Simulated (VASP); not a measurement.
Here is a VASP 6.6.1 calculation.

Contents of INCAR:

```
  ALGO = Normal
  EDIFF = 1E-6
  ENCUT = 500
  GGA = PS
  GGA_COMPAT = False
  ISIF = 2
  ISMEAR = -1
  LASPH = True
  LCHARG = True
  LELF = True
  LREAL = False
  LVHAR = True
  LWAVE = False
  NBANDS = 16
  NELM = 120
  PREC = Accurate
  SIGMA = 0.05
```

The input KPOINTS:

```
k-points
0
Gamma
  15 15 15
```

Contents of POSCAR:

```
PdI
1.0
    0.0000000000      2.3308948992      2.3308948992
    2.3308948992      0.0000000000      2.3308948992
    2.3308948992      2.3308948992      0.0000000000
Pd I
1 1
Direct
    0.0000000000      0.0000000000      0.0000000000
    0.5000000000      0.5000000000      0.5000000000
```

Potentials or basis: VASP PAW PBE potentials, release 64 (Pd, I).

The run is started by

```bash
$ cat potpaw_PBE.64/Pd/POTCAR potpaw_PBE.64/I/POTCAR > POTCAR
$ mpirun -np 1 vasp_std > vasp.out
```

(1) What does it give for the pressure?

(2) Estimate the band gap on the k mesh.

## Answers

(1) 215.2 GPa.

(2) zero (an odd number of electrons rules out a gap without spin polarisation).

Caveat: the cell stands under pressure; the PAW data sets were made with another functional, which shifts forces and pressure a little; spin-orbit coupling is left out, which moves the levels of the heavy elements; an odd number of electrons without spin polarisation forces a metal; a magnetic or distorted state may lie lower.

Timing: the PBEsol single point behind this (2 atoms in its input) needed 39 s of wall time on one MPI rank of Intel Xeon (Emerald Rapids). The host was shared with other jobs, which can slow a run.
